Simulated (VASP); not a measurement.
# Os (P6_3/mmc) in VASP: a series of runs, part 2 of 2

VASP 6.6.1. The steps go on from the part before.

### 3 Single point, BLYP (14.97 Å³/atom)

This run uses another cell than the first one, of 14.97 Å³/atom.

Input file INCAR:

```
  AGGAC = 1.0
  AGGAX = 1.0
  ALDAC = 0.0
  ALDAX = 1.0
  ALGO = Normal
  EDIFF = 1E-7
  ENCUT = 520
  GGA = B5
  ISIF = 2
  ISMEAR = -1
  LASPH = True
  LCHARG = False
  LREAL = False
  LWAVE = False
  NBANDS = 24
  NELM = 80
  PREC = Accurate
  SIGMA = 0.1
```

Input file KPOINTS:

```
k-points
0
Gamma
  15 15 4
```

Input file POSCAR:

```
Os
1.0
    2.7836149247      0.0000000000      0.0000000000
   -1.3918074624      2.4106812392      0.0000000000
    0.0000000000      0.0000000000      8.9242160794
Os
4
Direct
    0.0000000000      1.0000000000      0.0000000000
    1.0000000000      1.0000000000      0.5000000000
    0.3333333333      0.6666666667      0.2500000000
    0.6666666667      0.3333333333      0.7500000000
```

Potentials or basis: VASP PAW PBE potentials, release 64 (Os).

Command:

```sh
> cat potpaw_PBE.64/Os/POTCAR > POTCAR
> mpirun -np 1 vasp_std > vasp.out
```

OUTCAR:

```text
EDIFF = 1E-7
   ENCUT = 520
   GGA = B5
   ISIF = 2
   ISMEAR = -1
   LASPH = True
   LREAL = False
   NELM = 80
   PREC = Accurate

 ion  position               nearest neighbor table
   1  0.000  0.000  0.000-   3 2.75   4 2.75   4 2.75   3 2.75   4 2.75   3 2.75
   2  0.000  0.000  0.500-   3 2.75   4 2.75   4 2.75   3 2.75   4 2.75   3 2.75
   3  0.333  0.667  0.250-   1 2.75   2 2.75   1 2.75   2 2.75   1 2.75   2 2.75
   4  0.667  0.333  0.750-   1 2.75   2 2.75   1 2.75   2 2.75   1 2.75   2 2.75

  LATTYP: Found a hexagonal cell.
 ALAT       =     2.7836149247
 C/A-ratio  =     3.2059808274

  Lattice vectors:

 A1 = (   2.7836149247,   0.0000000000,   0.0000000000)
 A2 = (  -1.3918074624,   2.4106812392,   0.0000000000)
 A3 = (   0.0000000000,   0.0000000000,   8.9242160794)

Analysis of symmetry for initial positions (statically):
=====================================================================
 Subroutine PRICEL returns:
 Original cell was already a primitive cell.

 Routine SETGRP: Setting up the symmetry group for a
 hexagonal supercell.

 Subroutine GETGRP returns: Found 24 space group operations
[... 165 lines left out ...]
  ext. energy  EPLUGINS =         0.00000000
  ---------------------------------------------------
  free energy    TOTEN  =       -38.31494932 eV

  energy without entropy =      -38.19293668  energy(sigma->0) =      -38.25394300

 E-fermi :   9.0553     XC(G=0): -12.9606

 val. band max:        9.0473920768   @ k =   0.0000   0.0000   0.0000
 cond. band min:       9.0604518828   @ k =   0.0667   0.0000   0.2500
 fundamental gap:      0.0130598060
 Fermi energy:         9.0552944810

 k-point     1 :       0.0000    0.0000    0.0000
  band No.  band energies     occupation
      1      -1.0796      2.00000
      2       1.1574      2.00000
      3       1.1632      2.00000
      4       1.9508      2.00000
      5       5.7567      2.00000
      6       5.7823      2.00000
[... 637 lines left out ...]
     23      15.2041      0.00000
     24      15.4437      0.00000

 [... further k-points ...]
[... 5 lines left out ...]
  --------------------------------------------------------------------------------------
  -------------------------------------------------------------------------------------
  Total        0.7191116      0.7191116      1.2824089     -0.0000000      0.0000000      0.0000000
  in kB       19.2392369     19.2392369     34.3097918     -0.0000000      0.0000000      0.0000000
  external PRESSURE =      24.2627552 kB  Pullay stress =       0.0000000 kB

 VOLUME and BASIS-vectors are now :
 -----------------------------------------------------------------------------
  energy-cutoff  :      520.00
  volume of cell :       59.89
      direct lattice vectors                 reciprocal lattice vectors
     2.783614925  0.000000000  0.000000000     0.359245092  0.207410251  0.000000000
    -1.391807462  2.410681239  0.000000000     0.000000000  0.414820501  0.000000000
     0.000000000  0.000000000  8.924216079     0.000000000  0.000000000  0.112054660

 POSITION                                       TOTAL-FORCE (eV/Angst)
 -----------------------------------------------------------------------------------
      0.00000      0.00000      0.00000         0.000000      0.000000     -0.000000
      0.00000      0.00000      4.46211         0.000000      0.000000     -0.000000
     -0.00000      1.60712      2.23105        -0.000000     -0.000000      0.000000
      1.39181      0.80356      6.69316         0.000000      0.000000     -0.000000
 -----------------------------------------------------------------------------------
    total drift:                                0.000000     -0.000000      0.000000

  FREE ENERGIE OF THE ION-ELECTRON SYSTEM (eV)
  ---------------------------------------------------
  free  energy   TOTEN  =       -38.3149493208 eV

  energy  without entropy=      -38.1929366840  energy(sigma->0) =      -38.25394300
```

stdout:

```text
POSCAR found type information on POSCAR Os
 POSCAR found :  1 types and       4 ions
 scaLAPACK will be used
 -----------------------------------------------------------------------------
|                                                                             |
|                                                                             |
|     You enforced a specific xc type in the INCAR file but a different       |
|     I HOPE YOU KNOW WHAT YOU ARE DOING!                                     |
|                                                                             |
 -----------------------------------------------------------------------------

 LDA part: xc-table for (Slater(with rela. corr.)+VWN5), standard interpolation
 POSCAR, INCAR and KPOINTS ok, starting setup
 FFT: planning ... GRIDC
 FFT: planning ... GRID_SOFT
 FFT: planning ... GRID
 WAVECAR not read
 entering main loop
```

Run time: 3.5 min. Hardware: 1 thread of AMD EPYC 7R13, shared host; peak memory 0.25 GiB.

Results:

| Item | Value |
| --- | --- |
| Free energy | -38.3149 eV |
| Pressure | 2.4 GPa |
| Band gap on the k mesh | zero (bands 16 and 17 overlap by 3.22 eV) |

Stress tensor (GPa, compression positive):
```
1.92 0.00 0.00
0.00 1.92 0.00
0.00 0.00 3.43
```

Caveat: the PAW data sets were made with another functional, which shifts forces and pressure a little; spin-orbit coupling is left out, which moves the levels of the heavy elements.

### 4 Single point, BLYP (15.57 Å³/atom)

This run uses another cell than the first one, of 15.57 Å³/atom.

Input file INCAR:

```
SYSTEM = Os
AGGAC    = 1.0          
AGGAX    = 1.0          
ALDAC    = 0.0          
ALDAX    = 1.0          
ALGO     = Normal         ! electronic algorithm
EDIFF    = 1E-6           ! SCF threshold, eV
ENCUT    = 520            ! plane-wave cutoff, eV
GGA      = B5             ! functional
ISIF     = 2              ! what is computed and relaxed
ISMEAR   = -1             ! smearing method
LASPH    = .True.         ! aspherical terms in the spheres
LCHARG   = .False.        ! write CHGCAR
LREAL    = .False.        ! projectors in reciprocal space
LWAVE    = .False.        ! write WAVECAR
NBANDS   = 24             ! bands
NELM     = 100            ! most SCF steps
PREC     = Accurate       ! precision mode
SIGMA    = 0.1            ! smearing width, eV
```

Input file KPOINTS:

```
k-points
0
Gamma
  15 15 4
  0 0 0
```

Input file POSCAR:

```
Os
1.0
    2.8202456376      0.0000000000      0.0000000000
   -1.4101228188      2.4424043671      0.0000000000
    0.0000000000      0.0000000000      9.0416534426
Os
4
Direct
    0.0000000000      1.0000000000      0.0000000000
    1.0000000000      1.0000000000      0.5000000000
    0.3333333333      0.6666666667      0.2500000000
    0.6666666667      0.3333333333      0.7500000000
```

Command:

```sh
> cat potpaw_PBE.64/Os/POTCAR > POTCAR
> mpirun -np 1 vasp_std > vasp.out
```

Wall time 2.8 min (1 thread of AMD EPYC 7R13, shared host); peak memory 0.25 GiB.

The run converged. Its results:

| Item | Value |
| --- | --- |
| Free energy | -38.2545 eV |
| Pressure | -10.2 GPa |
| Band gap on the k mesh | zero (bands 16 and 17 overlap by 3.02 eV) |

Stress tensor (GPa, compression positive):
```
-10.43   0.00   0.00
  0.00 -10.43   0.00
  0.00   0.00  -9.63
```

Levels at points of the mesh, in eV from the Fermi level:
| k point | band 13 | band 14 | band 15 | band 16 | band 17 | band 18 | band 19 | band 20 |
| --- | --- | --- | --- | --- | --- | --- | --- | --- |
| (0.00, 0.00, 0.00) | -2.26 | -2.15 | -2.15 | -0.77 | -0.77 | -0.01 | -0.01 | 0.23 |
| (0.00, 0.00, 0.50) | -2.46 | -2.46 | -1.60 | -1.60 | -0.33 | -0.33 | -0.33 | -0.33 |

Caveat: the cell stands under tension; the PAW data sets were made with another functional, which shifts forces and pressure a little; spin-orbit coupling is left out, which moves the levels of the heavy elements.

### 5 Single point, BLYP (16.17 Å³/atom)

This run uses another cell than the first one, of 16.17 Å³/atom.

Input file INCAR:

```
AGGAC    = 1.0          
AGGAX    = 1.0          
ALDAC    = 0.0          
ALDAX    = 1.0          
ALGO     = Normal         # electronic algorithm
EDIFF    = 1E-6           # SCF threshold, eV
ENCUT    = 520            # plane-wave cutoff, eV
GGA      = B5             # functional
ISIF     = 2              # what is computed and relaxed
ISMEAR   = -1             # smearing method
LASPH    = True           # aspherical terms in the spheres
LCHARG   = False          # write CHGCAR
LREAL    = False          # projectors in reciprocal space
LWAVE    = False          # write WAVECAR
NBANDS   = 24             # bands
NELM     = 60             # most SCF steps
PREC     = Accurate       # precision mode
SIGMA    = 0.1            # smearing width, eV
```

Input file KPOINTS:

```
k-points
0
Gamma
  15 15 4
```

Input file POSCAR:

```
Os
1.0
    2.8559487397      0.0000000000      0.0000000000
   -1.4279743698      2.4733241605      0.0000000000
    0.0000000000      0.0000000000      9.1561169032
Os
4
Direct
    0.0000000000      1.0000000000      0.0000000000
    1.0000000000      1.0000000000      0.5000000000
    0.3333333333      0.6666666667      0.2500000000
    0.6666666667      0.3333333333      0.7500000000
```

Command:

```sh
> cat potpaw_PBE.64/Os/POTCAR > POTCAR
> mpirun -np 1 vasp_std > vasp.out
```

It took 3.2 min on 1 thread of AMD EPYC 7R13, shared host; peak memory 0.25 GiB.

It converged, with:

- Free energy: -38.0269 eV
- Pressure: -20.0 GPa
- Band gap on the k mesh: zero (bands 16 and 17 overlap by 2.84 eV)

Stress tensor (GPa, compression positive):
```
-20.12   0.00   0.00
  0.00 -20.12   0.00
  0.00   0.00 -19.89
```

Levels at points of the mesh, in eV from the Fermi level:
```csv
k point,band 13,band 14,band 15,band 16,band 17,band 18,band 19,band 20
"(0.00, 0.00, 0.00)",-2.13,-2.03,-2.03,-0.73,-0.73,-0.01,-0.01,0.26
"(0.00, 0.00, 0.50)",-2.32,-2.32,-1.52,-1.52,-0.32,-0.32,-0.32,-0.32
```

Caveat: the cell stands under tension; the PAW data sets were made with another functional, which shifts forces and pressure a little; spin-orbit coupling is left out, which moves the levels of the heavy elements.

### 6 Summary

| cell | gap on the mesh (eV) | pressure (GPa) |
| --- | --- | --- |
| a = 2.746, b = 2.746, c = 8.804 Å, angles 90.0, 90.0, 120.0°, 4 atoms | none | 18.4 |
| a = 2.784, b = 2.784, c = 8.924 Å, angles 90.0, 90.0, 120.0°, 4 atoms | none | 2.4 |
| a = 2.820, b = 2.820, c = 9.042 Å, angles 90.0, 90.0, 120.0°, 4 atoms | none | -10.2 |
| a = 2.856, b = 2.856, c = 9.156 Å, angles 90.0, 90.0, 120.0°, 4 atoms | none | -20.0 |

Alike in all rows: task single point; level BLYP; potentials or basis VASP PAW PBE potentials, release 64 (Os); no spin polarisation; k mesh 15 × 15 × 4; cutoff (eV) 520; smearing fermi-dirac 0.1 eV.

Caveats: the PAW data sets were made with another functional, which shifts forces and pressure a little; spin-orbit coupling is left out, which moves the levels of the heavy elements; the cell stands under tension (at least some runs); the cell stands under pressure (at least some runs).

Absolute energies hang on the potentials; compare differences alone.
